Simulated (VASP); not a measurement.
Input of a VASP 6.6.1 run:

The input INCAR:

```
PREC     = Accurate       # precision mode
ENCUT    = 500            # plane-wave cutoff, eV
EDIFF    = 1E-6           # SCF threshold, eV
ISMEAR   = 0              # smearing method
SIGMA    = 0.2            # smearing width, eV
LREAL    = F              # projectors in reciprocal space
LASPH    = T              # aspherical terms in the spheres
NELM     = 120            # most SCF steps
ALGO     = Normal         # electronic algorithm
ISIF     = 2              # what is computed and relaxed
LWAVE    = F              # write WAVECAR
LCHARG   = T              # write CHGCAR
GGA      = PE             # functional
LELF     = T              # ELF
LVHAR    = T            
NBANDS   = 54             # bands
GGA_COMPAT= F
```

File KPOINTS:

```
Automatic mesh
0
Gamma
  3 3 3
```

POSCAR

```
Zr7B
1.0
    3.0882681495      1.7830124454      5.0269923521
   -3.0882681495      1.7830124454      5.0269923521
    0.0000000000     -3.5660248970      5.0269923499
Zr B
7 1
Direct
    0.0000000000      0.0000000000      0.5000000000
    0.5000000000      0.0000000000      0.0000000000
    0.0000000000      0.5000000000      0.0000000000
    0.5000000000      0.5000000000      0.0000000000
    0.0000000000      0.5000000000      0.5000000000
    0.5000000000      0.0000000000      0.5000000000
    0.0000000000      0.0000000000      0.0000000000
    0.5000000000      0.5000000000      0.5000000000
```

Potentials or basis: VASP PAW PBE potentials, release 64 (Zr_sv, B).

Command:

```sh
$ cat potpaw_PBE.64/Zr_sv/POTCAR potpaw_PBE.64/B/POTCAR > POTCAR
$ mpirun -np 1 vasp_std > vasp.out
```

(1) Predict the band gap on the k mesh.

(2) Estimate the pressure.

Results:

(1) zero (an odd number of electrons rules out a gap without spin polarisation).

(2) 0.1 GPa.

Caveat: the k points lie up to 0.42 Å⁻¹ apart, too coarse for converged energies and pressures of a metal.

Time and hardware: the PBE single point behind this (8 atoms in its input) took 64 s on one MPI rank of Intel Xeon (Emerald Rapids). The host was shared with other jobs, which can slow a run.
